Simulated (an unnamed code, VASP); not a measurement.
## AsP in VASP and in the unnamed code

File INCAR:

```
ALGO = Normal
DIPOL = 0.5 0.5 0.500
EDIFF = 1E-6
ENCUT = 400
GGA = PE
GGA_COMPAT = False
IDIPOL = 3
ISIF = 2
ISMEAR = 0
IVDW = 12
LASPH = True
LCHARG = True
LDIPOL = True
LELF = True
LREAL = False
LVACPOTAV = True
LVHAR = True
LWAVE = False
NBANDS = 12
NELM = 120
NELMDL = -8
PREC = Accurate
SIGMA = 0.02
```

File KPOINTS:

```
k-points
0
Gamma
  9 9 1
```

Contents of POSCAR:

```
AsP
1.0
    3.5220000000      0.0000000000      0.0000000000
   -1.7610000000      3.0501414721      0.0000000000
    0.0000000000      0.0000000000     28.0000000000
P As
1 1
Direct
    0.3333333333      0.6666666667      0.5354642857
    0.6666666667      0.3333333333      0.4645357143
```

Input for the unnamed code:

```yaml
crystal:
  lattice:
    - [3.522, 0.0, 0.0]
    - [-1.761, 3.0501414721, 0.0]
    - [0.0, 0.0, 28.0]
  atoms:
    - { symbol: P, position: [0.3333333333, 0.6666666667, 0.5354642857] }
    - { symbol: As, position: [0.6666666667, 0.3333333333, 0.4645357143] }
  periodic: [true, true, false]
basis:
  ecutwfc: 420
kpoints:
  mp_grid: { grid: [9, 9, 1] }
hamiltonian:
  xc: pbe
  dispersion: d3bj
scf:
  occupations: { method: gaussian, width: 0.02 }
output:
  forces: true
  stress: true
  eigenvalues: true
```

Alike in both runs: task single point; functional PBE; dispersion D3(BJ); k mesh 9 × 9 × 1; occupations gaussian, width 0.02 eV; no spin polarisation.

|  | VASP | unnamed code |
| --- | --- | --- |
| version | VASP 6.6.1 | unnamed code |
| potentials or method | VASP PAW PBE potentials, release 64 (P, As) | scalar-relativistic, plane waves, PAW |
| plane-wave cutoff (eV) | 400 | 420 |
| valence electrons in the cell | 10 | 20 |

|  | VASP | unnamed code | unnamed code less VASP |
| --- | --- | --- | --- |
| gap on the k mesh at the Fermi level (eV) | none | none | - |
| rms of the force components (eV/Å) | 2.300 | 2.297 | -0.0029 |
| work function, face that differs most (eV) | 4.50 | 4.50 | +0.003 |

Atom by atom the forces differ by 0.003 eV/Å (rms over components). A gap of «none» marks a metal or a gap that the smearing closes. VASP's potentials hold 10 valence electrons a cell and the unnamed code's 20, so a difference there can come from the potentials and not from the codes.

Time and hardware:

- unnamed code: 3.5 s of wall time on 1 thread of an Intel Xeon Platinum 8559C (Emerald Rapids), started by `dft run input.yaml --threads 1 --pin off --max-ram 3072MiB --backend cpu --events-out ev --progress --plain --runs-dir out`.

Each run was timed once on a host shared with other jobs, which can slow it. A run may also have computed things that aren't shown. The unnamed code was a development build.
